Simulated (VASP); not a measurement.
# Mg3CdSe2O2 (P4/mmm) in VASP: notebook

Runs on Mg3CdSe2O2. Level: PBE. Tasks: single point.

Program: VASP 6.6.1. These are calculated values, not measurements. Logs are shortened: lines on timing, memory, paths and dates and some standing lists are left out, and cuts for length are marked.

## 1. The cell of the first run

It takes space group P4/mmm (No. 123, tetragonal). Conventional cell: a = 4.818 Å, b = 4.818 Å, c = 10.091 Å, α = 90.00°, β = 90.00°, γ = 90.00°. Within 3.2 Å of Mg (site symmetry mmm) lie 2 Cd at 2.41 Å and 2 O at 2.41 Å. Mg (site symmetry 4/mmm) has 2 Se at 2.62 Å and 4 O at 3.41 Å within 3.5 Å. Cd (site symmetry 4/mmm) has 4 Mg at 2.41 Å and 2 Se at 2.43 Å within 3.2 Å. Se (site symmetry 4mm) has 1 Cd at 2.43 Å and 1 Mg at 2.62 Å within 3.2 Å. O (site symmetry 4/mmm) has 4 Mg at 2.41 Å within 3.2 Å. O (site symmetry 4/mmm) has 4 Mg at 3.41 Å and 8 Se at 4.29 Å within 4.5 Å.

The cell was generated, and may not be a known phase.

## 2. Single point, PBE

INCAR reads:

```
PREC = Accurate
ENCUT = 600
EDIFF = 1E-6
ISMEAR = 0
SIGMA = 0.15
LREAL = F
LASPH = T
NELM = 120
ALGO = Normal
ISIF = 2
LWAVE = F
LCHARG = F
GGA = PE
NBANDS = 31
GGA_COMPAT = F
```

KPOINTS reads:

```
Automatic mesh
0
Gamma
  3 3 2
```

POSCAR reads:

```
Mg3CdSe2O2
1.0
    4.8177661194      0.0000000000      0.0000000000
    0.0000000000      4.8177661194      0.0000000000
    0.0000000000      0.0000000000     10.0905981996
Mg Cd Se O
3 1 2 2
Direct
    0.0000000000      0.5000000000      0.0000000000
    0.5000000000      0.0000000000      0.0000000000
    0.5000000000      0.5000000000      0.5000000000
    0.5000000000      0.5000000000      0.0000000000
    0.5000000000      0.5000000000      0.2407974376
    0.5000000000      0.5000000000      0.7592025624
    0.0000000000      0.0000000000      0.0000000000
    0.0000000000      0.0000000000      0.5000000000
```

Potentials or basis: VASP PAW PBE potentials, release 64 (Mg, Cd, Se, O).

Started as:

```bash
$ cat potpaw_PBE.64/Mg/POTCAR potpaw_PBE.64/Cd/POTCAR potpaw_PBE.64/Se/POTCAR potpaw_PBE.64/O/POTCAR > POTCAR
$ mpirun -np 1 vasp_std > vasp.out
```

OUTCAR:

```text
PREC = Accurate
   ENCUT = 600
   EDIFF = 1E-6
   ISMEAR = 0
   LREAL = F
   LASPH = T
   NELM = 120
   ISIF = 2
   GGA = PE

 ion  position               nearest neighbor table
   1  0.000  0.500  0.000-   4 2.41   7 2.41   7 2.41   4 2.41   2 3.41   2 3.41   2 3.41   2 3.41

   2  0.500  0.000  0.000-   4 2.41   7 2.41   4 2.41   7 2.41   1 3.41   1 3.41   1 3.41   1 3.41

   3  0.500  0.500  0.500-   5 2.62   6 2.62
   4  0.500  0.500  0.000-   1 2.41   2 2.41   2 2.41   1 2.41   5 2.43   6 2.43
   5  0.500  0.500  0.241-   4 2.43   3 2.62
   6  0.500  0.500  0.759-   4 2.43   3 2.62
   7  0.000  0.000  0.000-   1 2.41   2 2.41   1 2.41   2 2.41
   8  0.000  0.000  0.500-

  LATTYP: Found a simple tetragonal cell.
 ALAT       =     4.8177661194
 C/A-ratio  =     2.0944558016

  Lattice vectors:

 A1 = (   4.8177661194,   0.0000000000,   0.0000000000)
 A2 = (   0.0000000000,   4.8177661194,   0.0000000000)
 A3 = (   0.0000000000,   0.0000000000,  10.0905981996)

Analysis of symmetry for initial positions (statically):
=====================================================================
 Subroutine PRICEL returns:
 Original cell was already a primitive cell.

 Routine SETGRP: Setting up the symmetry group for a
 simple tetragonal supercell.

 Subroutine GETGRP returns: Found 16 space group operations
 (whereof 16 operations were pure point group operations)
 out of a pool of 16 trial point group operations.

The static configuration has the point symmetry D_4h.

Analysis of symmetry for dynamics (positions and initial velocities):
=====================================================================
 Subroutine PRICEL returns:
 Original cell was already a primitive cell.

 Routine SETGRP: Setting up the symmetry group for a
 simple tetragonal supercell.

 Subroutine GETGRP returns: Found 16 space group operations
 (whereof 16 operations were pure point group operations)
 out of a pool of 16 trial point group operations.

The dynamic configuration has the point symmetry D_4h.

 Subroutine INISYM returns: Found 16 space group operations
 (whereof 16 operations are pure point group operations),
 and found     1 'primitive' translations

----------------------------------------------------------------------------------------

                                     Primitive cell

  volume of cell :     234.2116

  direct lattice vectors                    reciprocal lattice vectors
     4.817766119  0.000000000  0.000000000     0.207565078  0.000000000  0.000000000
     0.000000000  4.817766119  0.000000000     0.000000000  0.207565078  0.000000000
     0.000000000  0.000000000 10.090598200     0.000000000  0.000000000  0.099102152

  length of vectors
     4.817766119  4.817766119 10.090598200     0.207565078  0.207565078  0.099102152

  position of ions in fractional coordinates (direct lattice)
     0.000000000  0.500000000  0.000000000
     0.500000000  0.000000000  0.000000000
     0.500000000  0.500000000  0.500000000
     0.500000000  0.500000000  0.000000000
     0.500000000  0.500000000  0.240797438
     0.500000000  0.500000000  0.759202562
     0.000000000  0.000000000  0.000000000
     0.000000000  0.000000000  0.500000000

  ion indices of the primitive-cell ions
   primitive index   ion index
                 1           1
                 2           2
                 3           3
                 4           4
                 5           5
                 6           6
                 7           7
                 8           8

----------------------------------------------------------------------------------------

 KPOINTS: Automatic mesh

Automatic generation of k-mesh.
 Grid dimensions read from file:
 generate k-points for:    3    3    2

 Generating k-lattice:

  Cartesian coordinates                     Fractional coordinates (reciprocal lattice)
     0.069188359  0.000000000  0.000000000     0.333333333  0.000000000  0.000000000
     0.000000000  0.069188359  0.000000000     0.000000000  0.333333333  0.000000000
     0.000000000  0.000000000  0.049551076     0.000000000  0.000000000  0.500000000

  Length of vectors
     0.069188359  0.069188359  0.049551076

  Shift w.r.t. Gamma in fractional coordinates (k-lattice)
     0.000000000  0.000000000  0.000000000

 Subroutine IBZKPT returns following result:
 ===========================================

 Found      6 irreducible k-points:

 Following reciprocal coordinates:
            Coordinates               Weight
  0.000000  0.000000  0.000000      1.000000
  0.333333  0.000000  0.000000      4.000000
  0.333333  0.333333  0.000000      4.000000
  0.000000  0.000000  0.500000      1.000000
  0.333333  0.000000  0.500000      4.000000
  0.333333  0.333333  0.500000      4.000000
   k-points           NKPTS =      6   k-points in BZ     NKDIM =      6   number of bands    NBANDS=     31
   number of dos      NEDOS =    301   number of ions     NIONS =      8
   total plane-waves  NPLWV = 134400
   dimension x,y,z NGX =    40 NGY =   40 NGZ =   84
   dimension x,y,z NGXF=    80 NGYF=   80 NGZF=  168
   ions per type =               3   1   2   2
   NGX,Y,Z   is equivalent  to a cutoff of  13.80, 13.80, 13.84 a.u.
   NGXF,Y,Z  is equivalent  to a cutoff of  27.61, 27.61, 27.68 a.u.
 SYSTEM =  unknown system
   PREC   = accura    normal or accurate (medium, high low for compatibility)
   ISTART =      0    job   : 0-new  1-cont  2-samecut
   ICHARG =      2    charge: 1-file 2-atom 10-const
   ISPIN  =      1    spin polarized calculation?
   LNONCOLLINEAR =      F non collinear calculations
   LSORBIT =      F    spin-orbit coupling
   LASPH  =      T    aspherical Exc in radial PAW
   ENCUT  =  600.0 eV  44.10 Ry    6.64 a.u.   9.62  9.62 20.15*2*pi/ulx,y,z
   NELM   =    120;   NELMIN=  2; NELMDL= -5     # of ELM steps
   EDIFF  = 0.1E-05   stopping-criterion for ELM
   LREAL  =      F    real-space projection
   EDIFFG = 0.1E-04   stopping-criterion for IOM
   NSW    =      0    number of steps for IOM
   IBRION =     -1    ionic relax: 0-MD 1-quasi-New 2-CG
   NFREE  =      0    steps in history (QN), initial steepest desc. (CG)
   ISIF   =      2    stress and relaxation
   ISYM   =      2    0-nonsym 1-usesym 2-fastsym
   POTIM  = 0.5000    time-step for ionic-motion
   TEBEG  =    0.0;   TEEND  =   0.0 temperature during run
   PSTRESS=    0.0 pullay stress
   NELECT =      42.0000    total number of electrons
   NUPDOWN=      -1.0000    fix difference up-down
   EMIN   =  10.00;   EMAX   =-10.00  energy-range for DOS
   EFERMI =   0.00;   METHOD = LEGACY
   ISMEAR =     0;   SIGMA  =   0.15  broadening in eV -4-tet -1-fermi 0-gaus
   EFERMI_NEDOS =   21; number of points for ismear=-14 and -15
   IALGO  =     38    algorithm
   IMIX   =      4    mixing-type and parameters
     AMIX     =   0.40;   BMIX     =  1.00
     AMIX_MAG =   1.60;   BMIX_MAG =  1.00
  volume/ion in A,a.u.               =      29.28       197.57
  Fermi-wavevector in a.u.,A,eV,Ry     =   0.923184  1.744566 11.595831  0.852270
  Thomas-Fermi vector in A             =   2.048793
   LORBIT       =      0    0 simple, 1 ext, 2 COOP (PROOUT), +10 PAW based schemes
   GGA     = PE    functional components
   LHFCALC =     F    Hartree Fock is set to
   AEXX    =    0.0000 exact exchange contribution
   IVDW    =     0    specifies the selected vdW correction
   LEPSILON=     F    determine dielectric tensor
   LRPA    =     F    only Hartree local field effects (RPA)
 non-spin polarized calculation
 Gauss-broadening in eV      SIGMA  =   0.15
  energy-cutoff  :      600.00
  volume of cell :      234.21
 maximum number of plane-waves:      7909
 NGX is ok and might be reduce to    40

 number of electron      41.9999992 magnetization

 Free energy of the ion-electron system (eV)
  ---------------------------------------------------
  ext. energy  EPLUGINS =         0.00000000
  ---------------------------------------------------
  free energy    TOTEN  =       -20.52858721 eV

  energy without entropy =      -20.42403384  energy(sigma->0) =      -20.47631052

 E-fermi :  -0.2057     XC(G=0):  -7.2644

 val. band max:       -0.2577448042   @ k =   0.3333   0.0000   0.0000
 cond. band min:      -0.1871765474   @ k =   0.3333   0.3333   0.0000
 fundamental gap:      0.0705682568
 Fermi energy:        -0.2057083478

 k-point     1 :       0.0000    0.0000    0.0000
  band No.  band energies     occupation
      1     -16.7286      2.00000
      2     -14.9411      2.00000
      3     -13.3913      2.00000
      4     -12.7311      2.00000
      5     -11.3254      2.00000
      6     -10.9461      2.00000
[... 23 lines left out ...]
     30       6.1322      0.00000
     31       6.1322      0.00000

 k-point     2 :       0.3333    0.0000    0.0000
  band No.  band energies     occupation
      1     -16.7054      2.00000
      2     -14.9357      2.00000
      3     -13.3747      2.00000
      4     -12.7039      2.00000
      5     -11.2861      2.00000
      6     -10.9564      2.00000
[... 23 lines left out ...]
     30       5.7565      0.00000
     31       5.9358      0.00000

 k-point     3 :       0.3333    0.3333    0.0000
  band No.  band energies     occupation
      1     -16.6904      2.00000
      2     -14.9314      2.00000
      3     -13.3546      2.00000
      4     -12.6778      2.00000
      5     -11.2378      2.00000
      6     -10.9411      2.00000
[... 23 lines left out ...]
     30       4.8715      0.00000
     31       5.8707      0.00000

 k-point     4 :       0.0000    0.0000    0.5000
  band No.  band energies     occupation
      1     -16.7285      2.00000
      2     -14.9410      2.00000
      3     -13.3787      2.00000
      4     -12.7539      2.00000
      5     -11.3254      2.00000
      6     -10.9461      2.00000
[... 23 lines left out ...]
     30       5.6392      0.00000
     31       5.6392      0.00000

 k-point     5 :       0.3333    0.0000    0.5000
  band No.  band energies     occupation
      1     -16.7055      2.00000
      2     -14.9357      2.00000
      3     -13.3611      2.00000
      4     -12.7282      2.00000
      5     -11.2861      2.00000
      6     -10.9564      2.00000
[... 23 lines left out ...]
     30       5.5323      0.00000
     31       5.6922      0.00000

 k-point     6 :       0.3333    0.3333    0.5000
  band No.  band energies     occupation
      1     -16.6904      2.00000
      2     -14.9314      2.00000
      3     -13.3410      2.00000
      4     -12.7021      2.00000
      5     -11.2378      2.00000
      6     -10.9411      2.00000
[... 23 lines left out ...]
     30       5.5163      0.00000
     31       5.9277      0.00000

------------------------ aborting loop because EDIFF is reached ----------------------------------------

  FORCE on cell =-STRESS in cart. coord.  units (eV):
  Direction    XX          YY          ZZ          XY          YZ          ZX
  --------------------------------------------------------------------------------------
  -------------------------------------------------------------------------------------
  Total       -0.4302163     -0.4302163     -0.6658404      0.0000000      0.0000000      0.0000000
  in kB       -2.9429920     -2.9429920     -4.5548320      0.0000000      0.0000000      0.0000000
  external PRESSURE =      -3.4802720 kB  Pullay stress =       0.0000000 kB

 VOLUME and BASIS-vectors are now :
 -----------------------------------------------------------------------------
  energy-cutoff  :      600.00
  volume of cell :      234.21
      direct lattice vectors                 reciprocal lattice vectors
     4.817766119  0.000000000  0.000000000     0.207565078  0.000000000  0.000000000
     0.000000000  4.817766119  0.000000000     0.000000000  0.207565078  0.000000000
     0.000000000  0.000000000 10.090598200     0.000000000  0.000000000  0.099102152

 POSITION                                       TOTAL-FORCE (eV/Angst)
 -----------------------------------------------------------------------------------
      0.00000      2.40888      0.00000         0.000000      0.000000      0.000000
      2.40888      0.00000      0.00000         0.000000      0.000000      0.000000
      2.40888      2.40888      5.04530         0.000000      0.000000      0.000000
      2.40888      2.40888      0.00000         0.000000      0.000000      0.000000
      2.40888      2.40888      2.42979         0.000000      0.000000      0.087552
      2.40888      2.40888      7.66081         0.000000      0.000000     -0.087552
      0.00000      0.00000      0.00000         0.000000      0.000000      0.000000
      0.00000      0.00000      5.04530         0.000000      0.000000      0.000000
 -----------------------------------------------------------------------------------
    total drift:                                0.000000     -0.000000     -0.000000

  FREE ENERGIE OF THE ION-ELECTRON SYSTEM (eV)
  ---------------------------------------------------
  free  energy   TOTEN  =       -20.5285872118 eV

  energy  without entropy=      -20.4240338362  energy(sigma->0) =      -20.47631052
```

It took 2.3 min on 1 thread of AMD EPYC (Zen 3), shared host; peak memory 0.35 GiB.

Results:

- Free energy: -20.5286 eV
- Pressure: -0.3 GPa
- Largest force: 0.088 eV/Å
- Band gap on the k mesh: zero (bands 21 and 22 overlap by 0.06 eV)

Forces on the atoms (eV/Å):
```
Mg   0.000  0.000  0.000
Mg   0.000  0.000  0.000
Mg   0.000  0.000  0.000
Cd   0.000  0.000  0.000
Se   0.000  0.000  0.088
Se   0.000  0.000 -0.088
O    0.000  0.000  0.000
O    0.000  0.000  0.000
```

Stress tensor (GPa, compression positive):
```
-0.29  0.00  0.00
 0.00 -0.29  0.00
 0.00  0.00 -0.46
```

Levels at points of the mesh, in eV from the Fermi level:
| k point | band 18 | band 19 | band 20 | band 21 | band 22 | band 23 | band 24 | band 25 |
| --- | --- | --- | --- | --- | --- | --- | --- | --- |
| (0.00, 0.00, 0.00) | -1.24 | -1.15 | -0.20 | -0.20 | -0.11 | 1.95 | 1.95 | 2.55 |
| (0.00, 0.00, 0.50) | -1.32 | -0.37 | -0.16 | -0.16 | 0.20 | 1.34 | 1.98 | 1.98 |

Caveat: the k points lie up to 0.43 Å⁻¹ apart; semilocal functionals underestimate gaps, and a narrow one can read as zero.

[end of part 1 of 2]

The gap in the log of VASP goes by the Fermi energy; the results here count the filled bands.